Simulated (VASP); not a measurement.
# PW (zincblende type) (F-43m) in VASP: a series of runs, part 2 of 2

VASP 6.6.1.

**3. Single point, LDA (8.57 Å³/atom)**

This run uses another cell than the first one, of 8.57 Å³/atom.

The input, INCAR:

```
PREC = Accurate
ENCUT = 500
EDIFF = 1E-6
ISMEAR = -1
SIGMA = 0.1
LREAL = F
LASPH = T
NELM = 120
ALGO = Normal
ISIF = 2
LWAVE = F
LCHARG = T
GGA = CA
LELF = T
LVHAR = T
NBANDS = 16
GGA_COMPAT = F
```

The input, KPOINTS:

```
Automatic mesh
0
Gamma
  12 12 12
```

The input, POSCAR:

```
PW
1.0
    0.0000000000      2.0468074028      2.0468074028
    2.0468074028      0.0000000000      2.0468074028
    2.0468074028      2.0468074028      0.0000000000
W P
1 1
Direct
    0.0000000000      0.0000000000      0.0000000000
    0.2500000000      0.2500000000      0.2500000000
```

Potentials or basis: VASP PAW LDA potentials, release 64 (W_sv, P).

Run with:

```sh
$ cat potpaw_LDA.64/W_sv/POTCAR potpaw_LDA.64/P/POTCAR > POTCAR
$ mpirun -np 1 vasp_std > vasp.out
```

It took 10 s on 1 thread of Intel Xeon 8481C, shared host; peak memory 0.14 GiB.

It converged, with:

```
Free energy            : 1.1436 eV
Pressure               : 575.2 GPa
Band gap on the k mesh : zero (an odd number of electrons rules out a gap without spin polarisation)
```

Levels at points of the mesh, in eV from the Fermi level:
| k point | band 8 | band 9 | band 10 | band 11 | band 12 | band 13 |
| --- | --- | --- | --- | --- | --- | --- |
| (0.00, 0.00, 0.00) | -8.40 | -2.73 | -2.73 | 7.29 | 8.10 | 8.10 |
| (0.50, 0.00, 0.00) | -6.39 | 0.00 | 0.00 | 2.44 | 5.88 | 6.39 |
| (0.50, 0.50, 0.00) | -1.16 | -1.16 | 1.88 | 2.13 | 2.13 | 3.77 |

Caveat: atoms lie so close that the PAW spheres overlap strongly, which falsifies energies and pressures; the cell stands under pressure; spin-orbit coupling is left out, which moves the levels of the heavy elements; an odd number of electrons without spin polarisation forces a metal; a magnetic or distorted state may lie lower.

**4. Single point, LDA**

This run uses another cell than the first one, of 16.01 Å³/atom.

The input, INCAR:

```
ALGO = Normal ; EDIFF = 1E-6
ENCUT = 500 ; GGA = CA
GGA_COMPAT = F ; ISIF = 2
ISMEAR = -1 ; LASPH = T
LCHARG = T ; LELF = T
LREAL = F ; LVHAR = T
LWAVE = F ; NBANDS = 16
NELM = 120 ; PREC = Accurate
SIGMA = 0.1
```

The input, KPOINTS:

```
k-points
0
Gamma
  12 12 12
```

The input, POSCAR:

```
PW
1.0
    0.0000000000      2.5201858557      2.5201858557
    2.5201858557      0.0000000000      2.5201858557
    2.5201858557      2.5201858557      0.0000000000
W P
1 1
Direct
    0.0000000000      0.0000000000      0.0000000000
    0.2500000000      0.2500000000      0.2500000000
```

Run with:

```sh
$ cat potpaw_LDA.64/W_sv/POTCAR potpaw_LDA.64/P/POTCAR > POTCAR
$ mpirun -np 1 vasp_std > vasp.out
```

Wall time 31 s (1 thread of Intel Xeon 8481C, shared host); peak memory 0.17 GiB.

Results (log left out):

- Free energy: -18.2988 eV
- Pressure: 40.0 GPa
- Band gap on the k mesh: zero (an odd number of electrons rules out a gap without spin polarisation)

Levels at points of the mesh, in eV from the Fermi level:
| k point | band 8 | band 9 | band 10 | band 11 | band 12 | band 13 |
| --- | --- | --- | --- | --- | --- | --- |
| (0.00, 0.00, 0.00) | -4.97 | -0.60 | -0.60 | 4.11 | 6.96 | 6.96 |
| (0.50, 0.00, 0.00) | -4.40 | 0.26 | 0.26 | 0.47 | 4.30 | 4.30 |
| (0.50, 0.50, 0.00) | -2.44 | -2.26 | 0.42 | 1.22 | 1.74 | 1.74 |

Caveat: the cell stands under pressure; spin-orbit coupling is left out, which moves the levels of the heavy elements; an odd number of electrons without spin polarisation forces a metal; a magnetic or distorted state may lie lower.

**5. Single point, LDA (12.96 Å³/atom)**

This run uses another cell than the first one, of 12.96 Å³/atom.

The input, INCAR:

```
SYSTEM = PW
  PREC = Accurate
  ENCUT = 500
  EDIFF = 1E-6
  ISMEAR = -1
  SIGMA = 0.1
  LREAL = .False.
  LASPH = .True.
  NELM = 120
  ALGO = Normal
  ISIF = 2
  LWAVE = .False.
  LCHARG = .False.
  NBANDS = 16
  GGA_COMPAT = .False.
```

The input, KPOINTS:

```
regular mesh
0
Gamma
  12 12 12
  0 0 0
```

The input, POSCAR:

```
PW
1.0
    0.0000000000      2.3487805686      2.3487805686
    2.3487805686      0.0000000000      2.3487805686
    2.3487805686      2.3487805686      0.0000000000
W P
1 1
Direct
    0.0000000000      0.0000000000      0.0000000000
    0.2500000000      0.2500000000      0.2500000000
```

Potentials or basis: VASP PAW LDA potentials, release 64 (W_sv, P).

Run with:

```sh
$ cat potpaw_LDA.64/W_sv/POTCAR potpaw_LDA.64/P/POTCAR > POTCAR
$ mpirun -np 1 vasp_std > vasp.out
```

OUTCAR:

```text
SYSTEM = PW
   PREC = Accurate
   ENCUT = 500
   EDIFF = 1E-6
   ISMEAR = -1
   LREAL = .False.
   LASPH = .True.
   NELM = 120
   ISIF = 2

 ion  position               nearest neighbor table
   1  0.000  0.000  0.000-   2 2.03   2 2.03   2 2.03   2 2.03
   2  0.250  0.250  0.250-   1 2.03   1 2.03   1 2.03   1 2.03

  LATTYP: Found a face centered cubic cell.
 ALAT       =     4.6975611372

  Lattice vectors:

 A1 = (   0.0000000000,   2.3487805686,   2.3487805686)
 A2 = (   2.3487805686,   0.0000000000,   2.3487805686)
 A3 = (   2.3487805686,   2.3487805686,   0.0000000000)

Analysis of symmetry for initial positions (statically):
=====================================================================
 Subroutine PRICEL returns:
 Original cell was already a primitive cell.

 Routine SETGRP: Setting up the symmetry group for a
 face centered cubic supercell.

 Subroutine GETGRP returns: Found 24 space group operations
 (whereof 24 operations were pure point group operations)
 out of a pool of 48 trial point group operations.

The static configuration has the point symmetry T_d .

Analysis of symmetry for dynamics (positions and initial velocities):
[... 161 lines left out ...]
 cond. band min:      12.0707206263   @ k =  -0.4167   0.4167   0.0833
 fundamental gap:      0.0175900133
 Fermi energy:        12.0605236838

 k-point     1 :       0.0000    0.0000    0.0000
  band No.  band energies     occupation
      1     -60.6691      2.00000
      2     -25.5156      2.00000
      3     -25.5156      2.00000
      4     -25.5156      2.00000
      5      -2.4459      2.00000
      6       6.1465      2.00000
[... 433 lines left out ...]
      3     -25.6411      2.00000
      4     -25.5853      2.00000
      5       0.4759      2.00000
      6       5.8468      2.00000
[... 8 lines left out ...]
     15      24.8984      0.00000
     16      25.3768      0.00000

 [... further k-points ...]

------------------------ aborting loop because EDIFF is reached ----------------------------------------

  FORCE on cell =-STRESS in cart. coord.  units (eV):
  Direction    XX          YY          ZZ          XY          YZ          ZX
  --------------------------------------------------------------------------------------
  -------------------------------------------------------------------------------------
  Total       21.3232809     21.3232809     21.3232809      0.0000000     -0.0000000      0.0000000
  in kB     1318.2788306   1318.2788306   1318.2788306      0.0000000     -0.0000000      0.0000000
  external PRESSURE =    1318.2788306 kB  Pullay stress =       0.0000000 kB

 VOLUME and BASIS-vectors are now :
 -----------------------------------------------------------------------------
  energy-cutoff  :      500.00
  volume of cell :       25.92
      direct lattice vectors                 reciprocal lattice vectors
     0.000000000  2.348780569  2.348780569    -0.212876421  0.212876421  0.212876421
     2.348780569  0.000000000  2.348780569     0.212876421 -0.212876421  0.212876421
     2.348780569  2.348780569  0.000000000     0.212876421  0.212876421 -0.212876421

 POSITION                                       TOTAL-FORCE (eV/Angst)
 -----------------------------------------------------------------------------------
      0.00000      0.00000      0.00000         0.000000      0.000000      0.000000
      1.17439      1.17439      1.17439        -0.000000     -0.000000     -0.000000
 -----------------------------------------------------------------------------------
    total drift:                               -0.000001     -0.000001     -0.000001

  FREE ENERGIE OF THE ION-ELECTRON SYSTEM (eV)
  ---------------------------------------------------
  free  energy   TOTEN  =       -15.2732343041 eV

  energy  without entropy=      -15.2180487801  energy(sigma->0) =      -15.24564154
```

Wall time 14 s (1 thread of Intel Xeon 8481C, shared host); peak memory 0.15 GiB.

What came out:

```yaml
Free_energy: -15.2732 eV
Pressure: 131.8 GPa
Band_gap_on_the_k_mesh: zero (an odd number of electrons rules out a gap without spin polarisation)
```

Levels at points of the mesh, in eV from the Fermi level:
```tsv
k point	band 6	band 7	band 8	band 9	band 10	band 11	band 12	band 13
(0.00, 0.00, 0.00)	-5.91	-5.91	-5.91	-1.03	-1.03	5.16	7.52	7.52
(0.50, 0.00, 0.00)	-6.14	-5.26	-5.26	0.26	0.26	0.83	5.05	5.05
(0.50, 0.50, 0.00)	-8.33	-2.94	-2.25	-2.25	1.07	1.52	1.97	1.97
```

Caveat: the cell stands under pressure; spin-orbit coupling is left out, which moves the levels of the heavy elements; an odd number of electrons without spin polarisation forces a metal; a magnetic or distorted state may lie lower.

**6. Summary**

```csv
cell,gap on the mesh (eV),pressure (GPa)
"a = 3.186 Å, angles 60.0°, 2 atoms",none,220.0
"a = 2.895 Å, angles 60.0°, 2 atoms",none,575.2
"a = 3.564 Å, angles 60.0°, 2 atoms",none,40.0
"a = 3.322 Å, angles 60.0°, 2 atoms",none,131.8
```

Alike in all rows: task single point; level LDA; potentials or basis VASP PAW LDA potentials, release 64 (W_sv, P); no spin polarisation; k mesh 12 × 12 × 12; cutoff (eV) 500; smearing fermi-dirac 0.1 eV.

Caveats: the cell stands under pressure; spin-orbit coupling is left out, which moves the levels of the heavy elements; an odd number of electrons without spin polarisation forces a metal; a magnetic or distorted state may lie lower; atoms lie so close that the PAW spheres overlap strongly, which falsifies energies and pressures (at least some runs).

Total energies depend on the potentials used, so only differences within one code and one set of settings carry meaning.

The gap in the log of VASP goes by the Fermi energy; the results here count the filled bands.